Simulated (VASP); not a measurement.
# K2Pd (P4/mmm) in VASP: further runs

K2Pd is run at these levels: LDA; tasks: single point.

Program: VASP 6.6.1. These are calculated values, not measurements. Logs are shortened: lines on timing, memory, paths and dates and some standing lists are left out, and cuts for length are marked.

### 1 The cell of the first run

Symmetry: P4/mmm, No. 123, tetragonal system. The conventional cell has a = 5.778 Å, b = 5.778 Å, c = 3.737 Å, α = 90.00°, β = 90.00°, γ = 90.00°. K (site symmetry mmm) has 4 Pd at 3.44 Å and 6 K at 3.74 to 4.09 Å within 4.5 Å. Within 4.5 Å of Pd (site symmetry 4/mmm) lie 8 K at 3.44 Å and 2 Pd at 3.74 Å.

### 2 Single point, LDA

File INCAR:

```
  ALGO = Normal
  EDIFF = 1E-6
  ENCUT = 500
  GGA_COMPAT = F
  ISIF = 2
  ISMEAR = 1
  LASPH = T
  LCHARG = T
  LELF = T
  LREAL = F
  LVHAR = T
  LWAVE = F
  NBANDS = 21
  NELM = 120
  PREC = Accurate
  SIGMA = 0.05
```

File KPOINTS:

```
k-points
0
Gamma
  5 5 8
```

File POSCAR:

```
K2Pd
1.0
    5.7782345710      0.0000000000      0.0000000000
    0.0000000000      5.7782345710      0.0000000000
    0.0000000000      0.0000000000      3.7372031918
K Pd
2 1
Direct
    0.0000000000      0.5000000000      0.5000000000
    0.5000000000      0.0000000000      0.5000000000
    0.0000000000      0.0000000000      0.0000000000
```

Potentials or basis: VASP PAW LDA potentials, release 64 (K_sv, Pd).

Run with:

```
> cat potpaw_LDA.64/K_sv/POTCAR potpaw_LDA.64/Pd/POTCAR > POTCAR
> mpirun -np 1 vasp_std > vasp.out
```

OUTCAR:

```text
EDIFF = 1E-6
   ENCUT = 500
   ISIF = 2
   ISMEAR = 1
   LASPH = T
   LREAL = F
   NELM = 120
   PREC = Accurate

 ion  position               nearest neighbor table
   1  0.000  0.500  0.500-   3 3.44   3 3.44   3 3.44   3 3.44
   2  0.500  0.000  0.500-   3 3.44   3 3.44   3 3.44   3 3.44
   3  0.000  0.000  0.000-   1 3.44   2 3.44   1 3.44   2 3.44   1 3.44   1 3.44   2 3.44   2 3.44

  LATTYP: Found a simple tetragonal cell.
 ALAT       =     5.7782345710
 C/A-ratio  =     0.6467724953

  Lattice vectors:

 A1 = (   5.7782345710,   0.0000000000,   0.0000000000)
 A2 = (   0.0000000000,   5.7782345710,   0.0000000000)
 A3 = (   0.0000000000,   0.0000000000,   3.7372031918)

Analysis of symmetry for initial positions (statically):
=====================================================================
 Subroutine PRICEL returns:
 Original cell was already a primitive cell.

 Routine SETGRP: Setting up the symmetry group for a
 simple tetragonal supercell.

 Subroutine GETGRP returns: Found 16 space group operations
 (whereof 16 operations were pure point group operations)
 out of a pool of 16 trial point group operations.

The static configuration has the point symmetry D_4h.

Analysis of symmetry for dynamics (positions and initial velocities):
=====================================================================
 Subroutine PRICEL returns:
 Original cell was already a primitive cell.

 Routine SETGRP: Setting up the symmetry group for a
 simple tetragonal supercell.

 Subroutine GETGRP returns: Found 16 space group operations
 (whereof 16 operations were pure point group operations)
 out of a pool of 16 trial point group operations.

The dynamic configuration has the point symmetry D_4h.

 Subroutine INISYM returns: Found 16 space group operations
 (whereof 16 operations are pure point group operations),
 and found     1 'primitive' translations

----------------------------------------------------------------------------------------

                                     Primitive cell

  volume of cell :     124.7777

  direct lattice vectors                    reciprocal lattice vectors
     5.778234571  0.000000000  0.000000000     0.173063241  0.000000000  0.000000000
     0.000000000  5.778234571  0.000000000     0.000000000  0.173063241  0.000000000
     0.000000000  0.000000000  3.737203192     0.000000000  0.000000000  0.267579778

  length of vectors
     5.778234571  5.778234571  3.737203192     0.173063241  0.173063241  0.267579778

  position of ions in fractional coordinates (direct lattice)
     0.000000000  0.500000000  0.500000000
     0.500000000  0.000000000  0.500000000
     0.000000000  0.000000000  0.000000000

  ion indices of the primitive-cell ions
   primitive index   ion index
                 1           1
                 2           2
                 3           3

----------------------------------------------------------------------------------------

 KPOINTS: k-points

Automatic generation of k-mesh.
 Grid dimensions read from file:
 generate k-points for:    5    5    8

 Generating k-lattice:

  Cartesian coordinates                     Fractional coordinates (reciprocal lattice)
     0.034612648  0.000000000  0.000000000     0.200000000  0.000000000  0.000000000
     0.000000000  0.034612648  0.000000000     0.000000000  0.200000000  0.000000000
     0.000000000  0.000000000  0.033447472     0.000000000  0.000000000  0.125000000

  Length of vectors
     0.034612648  0.034612648  0.033447472

  Shift w.r.t. Gamma in fractional coordinates (k-lattice)
     0.000000000  0.000000000  0.000000000

 Subroutine IBZKPT returns following result:
 ===========================================

 Found     30 irreducible k-points:

 Following reciprocal coordinates:
            Coordinates               Weight
  0.000000  0.000000  0.000000      1.000000
  0.200000  0.000000  0.000000      4.000000
  0.400000  0.000000  0.000000      4.000000
  0.200000  0.200000  0.000000      4.000000
  0.400000  0.200000  0.000000      8.000000
  0.400000  0.400000  0.000000      4.000000
[... 16 lines left out ...]
  0.400000  0.200000  0.375000     16.000000
  0.400000  0.400000  0.375000      8.000000
 [... further k-points ...]
   k-points           NKPTS =     30   k-points in BZ     NKDIM =     30   number of bands    NBANDS=     21
   number of dos      NEDOS =    301   number of ions     NIONS =      3
   total plane-waves  NPLWV =  49392
   dimension x,y,z NGX =    42 NGY =   42 NGZ =   28
   dimension x,y,z NGXF=    84 NGYF=   84 NGZF=   56
   ions per type =               2   1
   NGX,Y,Z   is equivalent  to a cutoff of  12.08, 12.08, 12.46 a.u.
   NGXF,Y,Z  is equivalent  to a cutoff of  24.17, 24.17, 24.91 a.u.
 SYSTEM =  unknown system
   PREC   = accura    normal or accurate (medium, high low for compatibility)
   ISTART =      0    job   : 0-new  1-cont  2-samecut
   ICHARG =      2    charge: 1-file 2-atom 10-const
   ISPIN  =      1    spin polarized calculation?
   LNONCOLLINEAR =      F non collinear calculations
   LSORBIT =      F    spin-orbit coupling
   LASPH  =      T    aspherical Exc in radial PAW
   ENCUT  =  500.0 eV  36.75 Ry    6.06 a.u.  10.54 10.54  6.81*2*pi/ulx,y,z
   NELM   =    120;   NELMIN=  2; NELMDL= -5     # of ELM steps
   EDIFF  = 0.1E-05   stopping-criterion for ELM
   LREAL  =      F    real-space projection
   EDIFFG = 0.1E-04   stopping-criterion for IOM
   NSW    =      0    number of steps for IOM
   IBRION =     -1    ionic relax: 0-MD 1-quasi-New 2-CG
   NFREE  =      0    steps in history (QN), initial steepest desc. (CG)
   ISIF   =      2    stress and relaxation
   ISYM   =      2    0-nonsym 1-usesym 2-fastsym
   POTIM  = 0.5000    time-step for ionic-motion
   TEBEG  =    0.0;   TEEND  =   0.0 temperature during run
   PSTRESS=    0.0 pullay stress
   NELECT =      28.0000    total number of electrons
   NUPDOWN=      -1.0000    fix difference up-down
   EMIN   =  10.00;   EMAX   =-10.00  energy-range for DOS
   EFERMI =   0.00;   METHOD = LEGACY
   ISMEAR =     1;   SIGMA  =   0.05  broadening in eV -4-tet -1-fermi 0-gaus
   EFERMI_NEDOS =   21; number of points for ismear=-14 and -15
   IALGO  =     38    algorithm
   IMIX   =      4    mixing-type and parameters
     AMIX     =   0.40;   BMIX     =  1.00
     AMIX_MAG =   1.60;   BMIX_MAG =  1.00
  volume/ion in A,a.u.               =      41.59       280.68
  Fermi-wavevector in a.u.,A,eV,Ry     =   0.994829  1.879954 13.465482  0.989685
  Thomas-Fermi vector in A             =   2.126807
   LORBIT       =      0    0 simple, 1 ext, 2 COOP (PROOUT), +10 PAW based schemes
   GGA     = CA    functional components
   LHFCALC =     F    Hartree Fock is set to
   AEXX    =    0.0000 exact exchange contribution
   IVDW    =     0    specifies the selected vdW correction
   LEPSILON=     F    determine dielectric tensor
   LRPA    =     F    only Hartree local field effects (RPA)
 non-spin polarized calculation
 Methfessel and Paxton  Order N= 1 SIGMA  =   0.05
  energy-cutoff  :      500.00
  volume of cell :      124.78
 maximum number of plane-waves:      3193
 NGX is ok and might be reduce to    42

 number of electron      28.0000007 magnetization

 Free energy of the ion-electron system (eV)
  ---------------------------------------------------
  ext. energy  EPLUGINS =         0.00000000
  ---------------------------------------------------
  free energy    TOTEN  =        -8.01127429 eV

  energy without entropy =       -8.00978907  energy(sigma->0) =       -8.01077922

 E-fermi :   0.7089     XC(G=0):  -7.4618

 val. band max:        0.6917427964   @ k =   0.4000   0.4000   0.3750
 cond. band min:       0.7133107463   @ k =   0.4000   0.2000   0.1250
 fundamental gap:      0.0215679498
 Fermi energy:         0.7089284685

 k-point     1 :       0.0000    0.0000    0.0000
  band No.  band energies     occupation
      1     -30.0934      2.00000
      2     -30.0748      2.00000
      3     -13.9360      2.00000
      4     -13.9360      2.00000
      5     -13.7032      2.00000
      6     -13.7032      2.00000
[... 13 lines left out ...]
     20       4.8119      0.00000
     21       7.6752      0.00000

 k-point     2 :       0.2000    0.0000    0.0000
  band No.  band energies     occupation
      1     -30.0916      2.00000
      2     -30.0766      2.00000
      3     -13.9308      2.00000
      4     -13.9291      2.00000
      5     -13.7146      2.00000
      6     -13.7106      2.00000
[... 13 lines left out ...]
     20       4.8272      0.00000
     21       6.6453      0.00000

 k-point     3 :       0.4000    0.0000    0.0000
  band No.  band energies     occupation
      1     -30.0868      2.00000
      2     -30.0811      2.00000
      3     -13.9210      2.00000
      4     -13.9167      2.00000
      5     -13.7343      2.00000
      6     -13.7236      2.00000
[... 13 lines left out ...]
     20       5.3624      0.00000
     21       5.8176      0.00000

 k-point     4 :       0.2000    0.2000    0.0000
  band No.  band energies     occupation
      1     -30.0901      2.00000
      2     -30.0779      2.00000
      3     -13.9553      2.00000
      4     -13.8964      2.00000
      5     -13.7514      2.00000
      6     -13.6944      2.00000
[... 13 lines left out ...]
     20       4.9111      0.00000
     21       6.6303      0.00000

 k-point     5 :       0.4000    0.2000    0.0000
  band No.  band energies     occupation
      1     -30.0863      2.00000
      2     -30.0816      2.00000
      3     -13.9662      2.00000
      4     -13.8709      2.00000
      5     -13.7829      2.00000
      6     -13.6898      2.00000
[... 13 lines left out ...]
     20       5.3239      0.00000
     21       5.9152      0.00000
[... 382 lines left out ...]
     20       5.5307      0.00000
     21       5.7943      0.00000

 k-point    22 :       0.2000    0.2000    0.3750
  band No.  band energies     occupation
      1     -30.0675      2.00000
      2     -30.0559      2.00000
      3     -13.9750      2.00000
      4     -13.9459      2.00000
      5     -13.9184      2.00000
      6     -13.8644      2.00000
[... 13 lines left out ...]
     20       5.6412      0.00000
     21       6.0203      0.00000

 k-point    23 :       0.4000    0.2000    0.3750
  band No.  band energies     occupation
      1     -30.0639      2.00000
      2     -30.0595      2.00000
      3     -13.9650      2.00000
      4     -13.9538      2.00000
      5     -13.9285      2.00000
      6     -13.8411      2.00000
[... 13 lines left out ...]
     20       5.5440      0.00000
     21       5.6912      0.00000

 k-point    24 :       0.4000    0.4000    0.3750
  band No.  band energies     occupation
      1     -30.0625      2.00000
      2     -30.0608      2.00000
      3     -13.9606      2.00000
      4     -13.9561      2.00000
      5     -13.9549      2.00000
      6     -13.8135      2.00000
[... 13 lines left out ...]
     20       5.1998      0.00000
     21       5.3748      0.00000

 [... further k-points ...]

------------------------ aborting loop because EDIFF is reached ----------------------------------------

  FORCE on cell =-STRESS in cart. coord.  units (eV):
  Direction    XX          YY          ZZ          XY          YZ          ZX
  --------------------------------------------------------------------------------------
  -------------------------------------------------------------------------------------
  Total       -1.8225951     -1.8225951     -1.8734225      0.0000000      0.0000000     -0.0000000
  in kB      -23.4025799    -23.4025799    -24.0552162      0.0000000      0.0000000     -0.0000000
  external PRESSURE =     -23.6201253 kB  Pullay stress =       0.0000000 kB

 VOLUME and BASIS-vectors are now :
 -----------------------------------------------------------------------------
  energy-cutoff  :      500.00
  volume of cell :      124.78
      direct lattice vectors                 reciprocal lattice vectors
     5.778234571  0.000000000  0.000000000     0.173063241  0.000000000  0.000000000
     0.000000000  5.778234571  0.000000000     0.000000000  0.173063241  0.000000000
     0.000000000  0.000000000  3.737203192     0.000000000  0.000000000  0.267579778

 POSITION                                       TOTAL-FORCE (eV/Angst)
 -----------------------------------------------------------------------------------
      0.00000      2.88912      1.86860         0.000000      0.000000      0.000000
      2.88912      0.00000      1.86860         0.000000      0.000000      0.000000
      0.00000      0.00000      0.00000         0.000000      0.000000      0.000000
 -----------------------------------------------------------------------------------
    total drift:                                0.000000      0.000000     -0.000000

  FREE ENERGIE OF THE ION-ELECTRON SYSTEM (eV)
  ---------------------------------------------------
  free  energy   TOTEN  =        -8.0112742942 eV

  energy  without entropy=       -8.0097890718  energy(sigma->0) =       -8.01077922
```

Wall time 61 s (1 thread of Intel Xeon (Emerald Rapids), shared host); peak memory 0.22 GiB.

What came out:

| Property | Result |
| --- | --- |
| Free energy | -8.0113 eV |
| Pressure | -2.4 GPa |
| Band gap on the k mesh | zero (bands 14 and 15 overlap by 1.05 eV) |

Levels at points of the mesh, in eV from the Fermi level:
| k point | band 10 | band 11 | band 12 | band 13 | band 14 | band 15 | band 16 | band 17 | band 18 | band 19 |
| --- | --- | --- | --- | --- | --- | --- | --- | --- | --- | --- |
| (0.00, 0.00, 0.00) | -1.59 | -1.42 | -1.30 | -0.99 | -0.99 | 1.08 | 2.40 | 2.40 | 3.45 | 4.03 |
| (0.00, 0.00, 0.50) | -1.29 | -1.18 | -1.14 | -1.14 | 0.50 | 0.63 | 2.26 | 2.26 | 2.78 | 4.47 |

### 3 Single point, LDA

This run uses another cell than the first one, of 38.45 Å³/atom.

File INCAR:

```
SYSTEM = K2Pd
ALGO = Normal
EDIFF = 1E-6
ENCUT = 500
GGA = CA
GGA_COMPAT = .False.
ISIF = 2
ISMEAR = 1
LASPH = .True.
LCHARG = .False.
LREAL = .False.
LWAVE = .False.
NBANDS = 21
NELM = 120
PREC = Accurate
SIGMA = 0.05
```

File KPOINTS:

```
k-points
0
Gamma
  5 5 8
  0 0 0
```

File POSCAR:

```
K2Pd
1.0
    5.6290517130      0.0000000000      0.0000000000
    0.0000000000      5.6290517130      0.0000000000
    0.0000000000      0.0000000000      3.6407158225
K Pd
2 1
Direct
    0.0000000000      0.5000000000      0.5000000000
    0.5000000000      0.0000000000      0.5000000000
    0.0000000000      0.0000000000      0.0000000000
```

Potentials or basis: VASP PAW LDA potentials, release 64 (K_sv, Pd).

Run with:

```
> cat potpaw_LDA.64/K_sv/POTCAR potpaw_LDA.64/Pd/POTCAR > POTCAR
> mpirun -np 1 vasp_std > vasp.out
```

OUTCAR:

```text
SYSTEM = K2Pd
   EDIFF = 1E-6
   ENCUT = 500
   GGA = CA
   ISIF = 2
   ISMEAR = 1
   LASPH = .True.
   LREAL = .False.
   NELM = 120
   PREC = Accurate

 ion  position               nearest neighbor table
   1  0.000  0.500  0.500-   3 3.35   3 3.35   3 3.35   3 3.35
   2  0.500  0.000  0.500-   3 3.35   3 3.35   3 3.35   3 3.35
   3  0.000  0.000  0.000-   1 3.35   2 3.35   1 3.35   2 3.35   1 3.35   1 3.35   2 3.35   2 3.35

  LATTYP: Found a simple tetragonal cell.
 ALAT       =     5.6290517130
 C/A-ratio  =     0.6467724953

  Lattice vectors:
[... 768 lines left out ...]

  FORCE on cell =-STRESS in cart. coord.  units (eV):
  Direction    XX          YY          ZZ          XY          YZ          ZX
  --------------------------------------------------------------------------------------
  -------------------------------------------------------------------------------------
  Total       -1.2101958     -1.2101958     -1.4611065      0.0000000      0.0000000      0.0000000
  in kB      -16.8077255    -16.8077255    -20.2924839      0.0000000      0.0000000      0.0000000
  external PRESSURE =     -17.9693117 kB  Pullay stress =       0.0000000 kB

 VOLUME and BASIS-vectors are now :
 -----------------------------------------------------------------------------
  energy-cutoff  :      500.00
  volume of cell :      115.36
      direct lattice vectors                 reciprocal lattice vectors
     5.629051713  0.000000000  0.000000000     0.177649816  0.000000000  0.000000000
     0.000000000  5.629051713  0.000000000     0.000000000  0.177649816  0.000000000
     0.000000000  0.000000000  3.640715822     0.000000000  0.000000000  0.274671259

 POSITION                                       TOTAL-FORCE (eV/Angst)
 -----------------------------------------------------------------------------------
      0.00000      2.81453      1.82036         0.000000      0.000000      0.000000
      2.81453      0.00000      1.82036         0.000000      0.000000      0.000000
      0.00000      0.00000      0.00000         0.000000      0.000000      0.000000
 -----------------------------------------------------------------------------------
    total drift:                                0.000000      0.000000     -0.000000

  FREE ENERGIE OF THE ION-ELECTRON SYSTEM (eV)
  ---------------------------------------------------
  free  energy   TOTEN  =        -8.1341161248 eV

  energy  without entropy=       -8.1325671980  energy(sigma->0) =       -8.13359982
```

Run time: 80 s. Hardware: 1 thread of Intel Xeon 8481C, shared host; peak memory 0.22 GiB.

Results:

| Property | Result |
| --- | --- |
| Free energy | -8.1341 eV |
| Pressure | -1.8 GPa |
| Band gap on the k mesh | zero (bands 14 and 15 overlap by 1.15 eV) |

The gap in the log of VASP goes by the Fermi energy; the results here count the filled bands.